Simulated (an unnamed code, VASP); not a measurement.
Two plane-wave programs on MgF2

```xyz
6
Lattice="4.6220 0.0000 0.0000 0.0000 4.6220 0.0000 0.0000 0.0000 3.0461" Properties=species:S:1:pos:R:3 pbc="T T T"
Mg    0.0000    0.0000    0.0000
Mg    2.3110    2.3110    1.5231
F     1.4002    1.4002    0.0000
F     0.9108    3.7113    1.5231
F     3.2218    3.2218    0.0000
F     3.7113    0.9108    1.5231
```

Alike in both runs: task single point; functional LDA; k mesh 6 × 6 × 8; no spin polarisation.

|  | VASP | unnamed code |
| --- | --- | --- |
| version | VASP 6.6.1 | unnamed code |
| potentials or method | VASP PAW LDA potentials, release 64 (Mg, F) | plane waves, PAW |
| plane-wave cutoff (eV) | 600 | 420 |
| occupations | gaussian, width 0.01 eV | fixed |
| valence electrons in the cell | 32 | 48 |

VASP gave:

| Property | Result |
| --- | --- |
| gap on the k mesh at the Fermi level (eV) | 6.78 |
| pressure (GPa) | -6.2 |
| traceless stress, the component that is largest in VASP (GPa) | 0.04 |
| rms of the force components (eV/Å) | 0.020 |

Problem. Which values does the unnamed code return?

Solution. gap on the k mesh at the Fermi level (eV): 6.81; pressure (GPa): -4.2; traceless stress, the component that is largest in VASP (GPa): -0.12; rms of the force components (eV/Å): 0.026.

LDA's correlation is that of Perdew and Zunger in VASP and of Perdew and Wang (1992) in the unnamed code. Atom by atom the forces differ by 0.007 eV/Å (rms over components). VASP's potentials hold 32 valence electrons a cell and the unnamed code's 48, so a difference there can come from the potentials and not from the codes.

Run times:

- unnamed code: 1.9 s of wall time on 2 threads of an AMD EPYC 7R13 (Zen 3), started by `dft run input.yaml --threads 2 --pin off --max-ram 20275MiB --backend cpu --events-out ev --progress --plain --runs-dir out`.

Each run was timed once on a shared host, so it is rough. A run may also have computed things that aren't shown. The unnamed code was a development build.
